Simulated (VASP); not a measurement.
Here is a VASP 6.6.1 calculation.

INCAR

```
SYSTEM = Hf
PREC = Accurate
ENCUT = 400
EDIFF = 1E-8
ISMEAR = -1
SIGMA = 0.05
LREAL = .FALSE.
LASPH = .TRUE.
NELM = 120
ALGO = Normal
ISIF = 2
LWAVE = .FALSE.
LCHARG = .FALSE.
GGA = PS
LEFG = .TRUE.
NBANDS = 17
GGA_COMPAT = .FALSE.
```

Contents of KPOINTS:

```
Automatic mesh
0
G
  13 13 7
  0 0 0
```

The input POSCAR:

```
Hf
1.0
    3.1647315390      0.0000000000      0.0000000000
   -1.5823657695      2.7407379089      0.0000000000
    0.0000000000      0.0000000000      5.0578000000
Hf
2
Direct
    0.3333333333      0.6666666667      0.2500000000
    0.6666666667      0.3333333333      0.7500000000
```

Potentials or basis: VASP PAW PBE potentials, release 64 (Hf_pv).

Command:

```sh
$ cat potpaw_PBE.64/Hf_pv/POTCAR > POTCAR
$ mpirun -np 1 vasp_std > vasp.out
```

Task: Predict the band gap on the k mesh.

Result: Zero (bands 10 and 11 overlap by 1.57 eV).

Task: Estimate the pressure.

Result: -2.1 GPa.

Electric field gradients, principal values (V/Å²):
```tsv
atom	least	middle	greatest (by size)
1 Hf	-38.428	-38.429	76.857
2 Hf	-38.428	-38.429	76.857
```

Caveat: the cell differs from its parent crystal (equal xx and yy strain of -1 %); without QUAD_EFG the Cq values of the log hold for a quadrupole moment of 1 mb, not for the nuclei; the PAW data sets were made with another functional, which shifts forces and pressure a little; spin-orbit coupling is left out, which moves the levels of the heavy elements.

The VASP run behind this (2 atoms in its input) took 29 s (wall time) on one MPI rank of Intel Xeon 8481C. The host was shared with other jobs, which can slow a run.
